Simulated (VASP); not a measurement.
Set up this calculation in VASP 6.6.1, as the native input.

| Item | Value |
| --- | --- |
| Task | single point |
| Functional | PBEsol |
| Potentials or basis | VASP PAW PBE potentials, release 64 (Al, Ni) |
| Cutoff | 520 eV |
| k mesh | 20 × 20 × 20 |
| Occupations | gaussian, width 0.15 eV |
| Spin | no spin polarisation |
| Dipole correction | no |
| Further INCAR settings | ALGO = Fast; EDIFF = 1e-06; NBANDS = 14 |

The structure of AlNi lies in POSCAR:

```
AlNi
1.0
    2.0213280872     -2.2865508806      0.0000000000
    2.0213280872      2.2865508806      0.0000000000
    0.0000000000      0.0000000000      2.8694088111
Al Ni
1 1
Direct
    0.0000000000      0.0000000000      0.0000000000
    0.5000000000      0.5000000000      0.5000000000
```

This cell differs from its parent crystal: strain +0.1312 x Voigt [0, 1, 0, 0, 0, 0].

One way to write it, as run:

INCAR

```
SYSTEM = AlNi
ALGO = Fast
EDIFF = 1E-6
ENCUT = 520
GGA = PS
ISIF = 2
ISMEAR = 0
LASPH = .True.
LCHARG = .True.
LELF = .True.
LREAL = .False.
LVHAR = .True.
LWAVE = .False.
NBANDS = 14
NELM = 100
PREC = Accurate
SIGMA = 0.15
```

KPOINTS

```
k-points
0
Gamma
  20 20 20
  0 0 0
```

Potentials or basis: VASP PAW PBE potentials, release 64 (Al, Ni).

The run is started by

```bash
$ cat potpaw_PBE.64/Al/POTCAR potpaw_PBE.64/Ni/POTCAR > POTCAR
$ mpirun -np 1 vasp_std > vasp.out
```

Results of the run:

The pressure is -14.2 GPa and the band gap on the k mesh is zero (an odd number of electrons rules out a gap without spin polarisation).

Caveat: the cell differs from its parent crystal (strain +0.1312 x Voigt [0, 1, 0, 0, 0, 0]); the stress differs along the axes, from -25 to -5 GPa; the PAW data sets were made with another functional, which shifts forces and pressure a little.

It took 120 s on 1 thread of Intel(R) Xeon(R) 6975P-C (Granite Rapids), with other jobs on the host, peak memory 0.54 GiB.
